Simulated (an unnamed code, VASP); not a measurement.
Ta4Cu in VASP and in the unnamed code

```
CELL_PARAMETERS angstrom
-2.90907 2.90907 2.90907
2.90907 -2.90907 2.90907
2.90907 2.90907 -2.90907
ATOMIC_POSITIONS crystal
Ta 0.00000 0.00000 0.50000
Ta 0.00000 0.50000 0.00000
Ta 0.50000 0.00000 0.00000
Ta 0.50000 0.50000 0.50000
Cu 0.00000 0.00000 0.00000
```

Change from the starting cell: species swapped into the MnGa4 type (Im-3m, No. 229).

Alike in both runs: functional PBE; k mesh 10 × 10 × 10; occupations gaussian, width 0.1 eV; no spin polarisation.

The unnamed code relaxed the structure, and its values are those at the end. VASP's run is a single point on that final structure, the one shown.

```csv
,VASP,unnamed code
version,VASP 6.6.1,unnamed code
potentials or method,"VASP PAW PBE potentials, release 64 (Ta_pv, Cu)","scalar-relativistic, plane waves, PAW"
plane-wave cutoff (eV),520,420
valence electrons in the cell,55,71
```

```tsv
	VASP	unnamed code	unnamed code less VASP
gap on the k mesh at the Fermi level (eV)	none	none	-
pressure (GPa)	0.0	0.0	-0.03
```

A gap of «none» marks a metal or a gap that the smearing closes. VASP's potentials hold 55 valence electrons a cell and the unnamed code's 71, so a difference there can come from the potentials and not from the codes.

Neither program's run includes spin-orbit coupling.

Cost of the runs:

|  | VASP | unnamed code |
| --- | --- | --- |
| wall time | not given | 42 s |
| run on | 1 core | 1 thread |
| processor | Intel Xeon 6975P-C (Granite Rapids) | Arm Neoverse V2 |
| launch command | `mpirun -np 1 vasp_std > vasp.out` | `dft run input.yaml --threads 1 --pin off --max-ram 2560MiB --backend cpu --events-out ev --progress --plain --runs-dir out` |

Each time is that of a single run on a shared host, so it is rough. The unnamed code's time covers its whole relaxation, of 4 steps. The unnamed code was a development build. These times show the scale of the cost.
